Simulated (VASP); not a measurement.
# Ru8N in VASP: single point with PBE+D3(BJ)

Aim: the single point of Ru8N with PBE+D3(BJ).

Everything below comes from runs of VASP 6.6.1. Logs are shortened: lines on timing, memory, paths and dates and some standing lists are left out, and cuts for length are marked.

## (1) The cell of the first run

The cell holds a slab with vacuum, 18 atoms: a = 5.395 Å, b = 5.395 Å, c = 25.038 Å, α = 90.00°, β = 90.00°, γ = 120.00°.

## (2) Single point, PBE+D3(BJ)

INCAR reads:

```
SYSTEM = Ru8N
PREC = Accurate ; ENCUT = 520
EDIFF = 1E-6 ; ISMEAR = 0
SIGMA = 0.1 ; LREAL = Auto
LASPH = .TRUE. ; NELM = 120
ALGO = Normal ; ISIF = 2
LWAVE = .FALSE. ; LCHARG = .FALSE.
LDIPOL = .TRUE. ; IDIPOL = 3
DIPOL = 0.5 0.5 0.319 ; GGA = PE
IVDW = 12 ; NBANDS = 148
GGA_COMPAT = .FALSE. ; NELMDL = -8
```

KPOINTS reads:

```
Automatic mesh
0
G
  6 6 1
  0 0 0
```

POSCAR reads:

```
Ru8N
1.0
    5.3951895594      0.0000000000      0.0000000000
   -2.6975947797      4.6723712167      0.0000000000
    0.0000000000      0.0000000000     25.0383144398
Ru N
16 2
Direct
    0.3333333333      0.1666666667      0.1597551628
    0.3333333333      0.6666666667      0.1597551628
    0.8333333333      0.1666666667      0.1597551628
    0.8333333333      0.6666666667      0.1597551628
    0.1666666667      0.3333333333      0.2449409688
    0.1666666667      0.8333333333      0.2449409688
    0.6666666667      0.3333333333      0.2449409688
    0.6666666667      0.8333333333      0.2449409688
    0.3333333333      0.1666666667      0.3299719610
    0.3333333333      0.6666666667      0.3299719610
    0.8333333333      0.1666666667      0.3299719610
    0.8333333333      0.6666666667      0.3299719610
    0.1666666667      0.3333333333      0.4128997766
    0.1666666667      0.8333333333      0.4128997766
    0.6666666667      0.3333333333      0.4128997766
    0.6666666667      0.8333333333      0.4128997766
    0.1666666667      0.3333333333      0.5566794232
    0.1666666667      0.3333333333      0.6006120930
```

Potentials or basis: VASP PAW PBE potentials, release 64 (Ru_sv, N).

Command:

```
$ cat potpaw_PBE.64/Ru_sv/POTCAR potpaw_PBE.64/N/POTCAR > POTCAR
$ mpirun -np 1 vasp_std > vasp.out
```

OUTCAR:

```text
SYSTEM = Ru8N
   PREC = Accurate
   ENCUT = 520
   EDIFF = 1E-6
   ISMEAR = 0
   LREAL = Auto
   LASPH = .TRUE.
   NELM = 120
   ISIF = 2
   GGA = PE
   IVDW = 12
   NELMDL = -8
 IVDW          = 12

 ion  position               nearest neighbor table
   1  0.333  0.167  0.160-   5 2.64   7 2.64   6 2.64   3 2.70   3 2.70   2 2.70   2 2.70   4 2.70
                             4 2.70
   2  0.333  0.667  0.160-   6 2.64   8 2.64   5 2.64   4 2.70   4 2.70   3 2.70   1 2.70   1 2.70
                             3 2.70
   3  0.833  0.167  0.160-   7 2.64   5 2.64   8 2.64   1 2.70   1 2.70   2 2.70   4 2.70   4 2.70
                             2 2.70
   4  0.833  0.667  0.160-   8 2.64   6 2.64   7 2.64   2 2.70   2 2.70   1 2.70   3 2.70   3 2.70
                             1 2.70
   5  0.167  0.333  0.245-   9 2.64  11 2.64  10 2.64   1 2.64   3 2.64   2 2.64   7 2.70   7 2.70
                             6 2.70   6 2.70   8 2.70   8 2.70
   6  0.167  0.833  0.245-  10 2.64  12 2.64   9 2.64   2 2.64   4 2.64   1 2.64   8 2.70   8 2.70
                             7 2.70   5 2.70   5 2.70   7 2.70
   7  0.667  0.333  0.245-  11 2.64   9 2.64  12 2.64   3 2.64   1 2.64   4 2.64   5 2.70   5 2.70
                             6 2.70   8 2.70   8 2.70   6 2.70
   8  0.667  0.833  0.245-  12 2.64  10 2.64  11 2.64   4 2.64   2 2.64   3 2.64   6 2.70   6 2.70
                             5 2.70   7 2.70   7 2.70   5 2.70
   9  0.333  0.167  0.330-  13 2.60  15 2.60  14 2.60   5 2.64   7 2.64   6 2.64  11 2.70  11 2.70
                            10 2.70  10 2.70  12 2.70  12 2.70
  10  0.333  0.667  0.330-  14 2.60  16 2.60  13 2.60   6 2.64   8 2.64   5 2.64  12 2.70  12 2.70
                            11 2.70   9 2.70   9 2.70  11 2.70
  11  0.833  0.167  0.330-  15 2.60  13 2.60  16 2.60   7 2.64   5 2.64   8 2.64   9 2.70   9 2.70
                            10 2.70  12 2.70  12 2.70  10 2.70
  12  0.833  0.667  0.330-  16 2.60  14 2.60  15 2.60   8 2.64   6 2.64   7 2.64  10 2.70  10 2.70
                             9 2.70  11 2.70  11 2.70   9 2.70
  13  0.167  0.333  0.413-   9 2.60  11 2.60  10 2.60  15 2.70  15 2.70  16 2.70  14 2.70  14 2.70
                            16 2.70
  14  0.167  0.833  0.413-  10 2.60  12 2.60   9 2.60  16 2.70  16 2.70  13 2.70  13 2.70  15 2.70
                            15 2.70
  15  0.667  0.333  0.413-  11 2.60   9 2.60  12 2.60  13 2.70  13 2.70  16 2.70  16 2.70  14 2.70
                            14 2.70
  16  0.667  0.833  0.413-  12 2.60  10 2.60  11 2.60  14 2.70  14 2.70  15 2.70  15 2.70  13 2.70
                            13 2.70
  17  0.167  0.333  0.557-  18 1.10
  18  0.167  0.333  0.601-  17 1.10

  LATTYP: Found a hexagonal cell.
 ALAT       =     5.3951895594
 C/A-ratio  =     4.6408590772

  Lattice vectors:

 A1 = (   5.3951895594,   0.0000000000,   0.0000000000)
 A2 = (  -2.6975947797,   4.6723712167,   0.0000000000)
 A3 = (   0.0000000000,   0.0000000000,  25.0383144398)

Analysis of symmetry for initial positions (statically):
=====================================================================
 Subroutine PRICEL returns:
 Original cell was already a primitive cell.

 Routine SETGRP: Setting up the symmetry group for a
 hexagonal supercell.

 Subroutine GETGRP returns: Found  6 space group operations
 (whereof  2 operations were pure point group operations)
 out of a pool of 24 trial point group operations.

The static configuration has the point symmetry C_1h.
 The point group associated with its full space group is C_3v.

Analysis of symmetry for dynamics (positions and initial velocities):
=====================================================================
 Subroutine PRICEL returns:
 Original cell was already a primitive cell.

 Routine SETGRP: Setting up the symmetry group for a
 hexagonal supercell.

 Subroutine GETGRP returns: Found  6 space group operations
 (whereof  2 operations were pure point group operations)
 out of a pool of 24 trial point group operations.

The dynamic configuration has the point symmetry C_1h.
 The point group associated with its full space group is C_3v.

 Subroutine INISYM returns: Found  6 space group operations
 (whereof  2 operations are pure point group operations),
 and found     1 'primitive' translations

----------------------------------------------------------------------------------------

                                     Primitive cell

  volume of cell :     631.1741

  direct lattice vectors                    reciprocal lattice vectors
[... 61 lines left out ...]
     0.000000000  0.000000000  0.039938791     0.000000000  0.000000000  1.000000000

  Length of vectors
     0.035670682  0.035670682  0.039938791

  Shift w.r.t. Gamma in fractional coordinates (k-lattice)
     0.000000000  0.000000000  0.000000000

 Subroutine IBZKPT returns following result:
 ===========================================

 Found      7 irreducible k-points:

 Following reciprocal coordinates:
            Coordinates               Weight
  0.000000  0.000000  0.000000      1.000000
  0.166667  0.000000  0.000000      6.000000
  0.333333  0.000000  0.000000      6.000000
  0.500000  0.000000  0.000000      3.000000
  0.166667  0.166667  0.000000      6.000000
  0.333333  0.166667  0.000000     12.000000
  0.333333  0.333333  0.000000      2.000000
   k-points           NKPTS =      7   k-points in BZ     NKDIM =      7   number of bands    NBANDS=    148
   number of dos      NEDOS =    301   number of ions     NIONS =     18
   total plane-waves  NPLWV = 307200
   dimension x,y,z NGX =    40 NGY =   40 NGZ =  192
   dimension x,y,z NGXF=    80 NGYF=   80 NGZF=  384
   ions per type =              16   2
   NGX,Y,Z   is equivalent  to a cutoff of  12.33, 12.33, 12.75 a.u.
   NGXF,Y,Z  is equivalent  to a cutoff of  24.65, 24.65, 25.50 a.u.
 SYSTEM =  Ru8N
   PREC   = accura    normal or accurate (medium, high low for compatibility)
   ISTART =      0    job   : 0-new  1-cont  2-samecut
   ICHARG =      2    charge: 1-file 2-atom 10-const
   ISPIN  =      1    spin polarized calculation?
   LNONCOLLINEAR =      F non collinear calculations
   LSORBIT =      F    spin-orbit coupling
   LASPH  =      T    aspherical Exc in radial PAW
   ENCUT  =  520.0 eV  38.22 Ry    6.18 a.u.  10.03 10.03 46.55*2*pi/ulx,y,z
   NELM   =    120;   NELMIN=  2; NELMDL= -8     # of ELM steps
   EDIFF  = 0.1E-05   stopping-criterion for ELM
   LREAL  =      T    real-space projection
   EDIFFG = 0.1E-04   stopping-criterion for IOM
   NSW    =      0    number of steps for IOM
   IBRION =     -1    ionic relax: 0-MD 1-quasi-New 2-CG
   NFREE  =      0    steps in history (QN), initial steepest desc. (CG)
   ISIF   =      2    stress and relaxation
   ISYM   =      2    0-nonsym 1-usesym 2-fastsym
   POTIM  = 0.5000    time-step for ionic-motion
   TEBEG  =    0.0;   TEEND  =   0.0 temperature during run
   PSTRESS=    0.0 pullay stress
   NELECT =     266.0000    total number of electrons
   NUPDOWN=      -1.0000    fix difference up-down
   EMIN   =  10.00;   EMAX   =-10.00  energy-range for DOS
   EFERMI =   0.00;   METHOD = LEGACY
   ISMEAR =     0;   SIGMA  =   0.10  broadening in eV -4-tet -1-fermi 0-gaus
   EFERMI_NEDOS =   21; number of points for ismear=-14 and -15
   IALGO  =     38    algorithm
   IMIX   =      4    mixing-type and parameters
     AMIX     =   0.40;   BMIX     =  1.00
     AMIX_MAG =   1.60;   BMIX_MAG =  1.00
  volume/ion in A,a.u.               =      35.07       236.63
  Fermi-wavevector in a.u.,A,eV,Ry     =   1.227399  2.319447 20.497280  1.506508
  Thomas-Fermi vector in A             =   2.362364
   LORBIT       =      0    0 simple, 1 ext, 2 COOP (PROOUT), +10 PAW based schemes
   GGA     = PE    functional components
   LHFCALC =     F    Hartree Fock is set to
   AEXX    =    0.0000 exact exchange contribution
   IVDW    =    12    specifies the selected vdW correction
   LEPSILON=     F    determine dielectric tensor
   LRPA    =     F    only Hartree local field effects (RPA)
 non-spin polarized calculation
 Gauss-broadening in eV      SIGMA  =   0.10
  energy-cutoff  :      520.00
  volume of cell :      631.17
 maximum number of plane-waves:     17040
   NGX = 21   NGY = 21   NGZ = 93

 dipolmoment           0.000000      0.000000      0.757154 electrons x Angstroem

 number of electron     266.0000038 magnetization

 dipolmoment           0.000000      0.000000     -0.019895 electrons x Angstroem

 Free energy of the ion-electron system (eV)
  ---------------------------------------------------
  ext. energy  EPLUGINS =         0.00000000
  ---------------------------------------------------
  free energy    TOTEN  =      -156.84234810 eV

  energy without entropy =     -156.74693366  energy(sigma->0) =     -156.79464088

 E-fermi :   2.2733     XC(G=0):  -6.2297

 val. band max:        2.2714047568   @ k =   0.5000   0.0000   0.0000
 cond. band min:       2.2972333332   @ k =   0.3333   0.0000   0.0000
 fundamental gap:      0.0258285764
 Fermi energy:         2.2733052379

 k-point     1 :       0.0000    0.0000    0.0000
  band No.  band energies     occupation
      1     -71.0199      2.00000
      2     -70.9025      2.00000
      3     -70.8750      2.00000
      4     -70.8750      2.00000
      5     -70.8721      2.00000
      6     -70.8165      2.00000
[... 1025 lines left out ...]
    144       3.1103      0.00000
    145       3.1347      0.00000
 [bands above 145 left out]

------------------------ aborting loop because EDIFF is reached ----------------------------------------

 vacuum level on the upper side and lower side of the slab       (xc-potential included)        -0.209        -0.059

 Edisp (eV)   -7.51970

 E8    (eV) :    -3.5330

  FORCE on cell =-STRESS in cart. coord.  units (eV):
  Direction    XX          YY          ZZ          XY          YZ          ZX
  --------------------------------------------------------------------------------------
  -------------------------------------------------------------------------------------
  Total     -12.97765   -12.97765    -3.25923     0.00000     0.00000     0.00000
  in kB     -32.94256   -32.94256    -8.27327     0.00000     0.00000     0.00000
  external pressure =      -24.72 kB  Pullay stress =        0.00 kB

 VOLUME and BASIS-vectors are now :
 -----------------------------------------------------------------------------
  energy-cutoff  :      520.00
  volume of cell :      631.17
      direct lattice vectors                 reciprocal lattice vectors
     5.395189559  0.000000000  0.000000000     0.185350299  0.107012045  0.000000000
    -2.697594780  4.672371217  0.000000000     0.000000000  0.214024090  0.000000000
     0.000000000  0.000000000 25.038314440     0.000000000  0.000000000  0.039938791

 POSITION                                       TOTAL-FORCE (eV/Angst)
 -----------------------------------------------------------------------------------
      1.34880      0.77873      4.00000         0.003402     -0.001964      0.532263
     -0.00000      3.11491      4.00000        -0.000000      0.003928      0.532263
      4.04639      0.77873      4.00000        -0.003402     -0.001964      0.532263
      2.69759      3.11491      4.00000        -0.000000     -0.000000      0.529664
      0.00000      1.55746      6.13291        -0.000000     -0.000000     -0.517625
     -1.34880      3.89364      6.13291        -0.003589     -0.002072     -0.525655
[... 10 lines left out ...]
      0.00000      1.55746     13.93831        -0.000000      0.000000     -2.166458
      0.00000      1.55746     15.03831        -0.000000      0.000000      2.125292
 -----------------------------------------------------------------------------------
    total drift:                                0.000007     -0.000004      0.001605

  FREE ENERGIE OF THE ION-ELECTRON SYSTEM (eV)
  ---------------------------------------------------
  free  energy   TOTEN  =      -164.3620530676 eV

  energy  without entropy=     -164.2666386263  energy(sigma->0) =     -164.31434585

 vacuum level on the upper side and lower side of the slab         7.110         7.265
```

Wall time 36 min (1 thread of Intel Xeon Platinum 8259CL at 2.50GHz (Skylake/Cascade Lake), shared host); peak memory 0.86 GiB.

What came out:

| Quantity | Value |
| --- | --- |
| Free energy | -164.3621 eV |
| Largest force | 2.166 eV/Å |
| Band gap on the k mesh | zero (bands 133 and 134 overlap by 1.26 eV) |
| Dispersion energy per atom | -0.418 eV |

Forces in eV/Å, atoms in the order of the input:
```
Ru   0.003 -0.002  0.532
Ru   0.000  0.004  0.532
Ru  -0.003 -0.002  0.532
Ru   0.000  0.000  0.530
Ru   0.000  0.000 -0.518
Ru  -0.004 -0.002 -0.526
Ru   0.000  0.004 -0.526
Ru   0.004 -0.002 -0.526
Ru   0.022 -0.013  0.003
Ru   0.000  0.025  0.003
Ru  -0.022 -0.013  0.003
Ru   0.000  0.000 -0.034
Ru   0.000  0.000  0.057
Ru  -0.004 -0.003 -0.007
Ru   0.000  0.005 -0.007
Ru   0.004 -0.003 -0.007
N    0.000  0.000 -2.166
N    0.000  0.000  2.125
```

Levels at points of the mesh, in eV from the Fermi level:
| k point | band 131 | band 132 | band 133 | band 134 | band 135 | band 136 |
| --- | --- | --- | --- | --- | --- | --- |
| (0.00, 0.00, 0.00) | 0.19 | 1.00 | 1.00 | 1.08 | 1.09 | 1.09 |
| (0.50, 0.00, 0.00) | -0.62 | -0.57 | -0.57 | -0.07 | -0.07 | 0.00 |

Caveat: the standard files for N, O and F lose accuracy on very short bonds.

The gap in the log of VASP goes by the Fermi energy; the results here count the filled bands.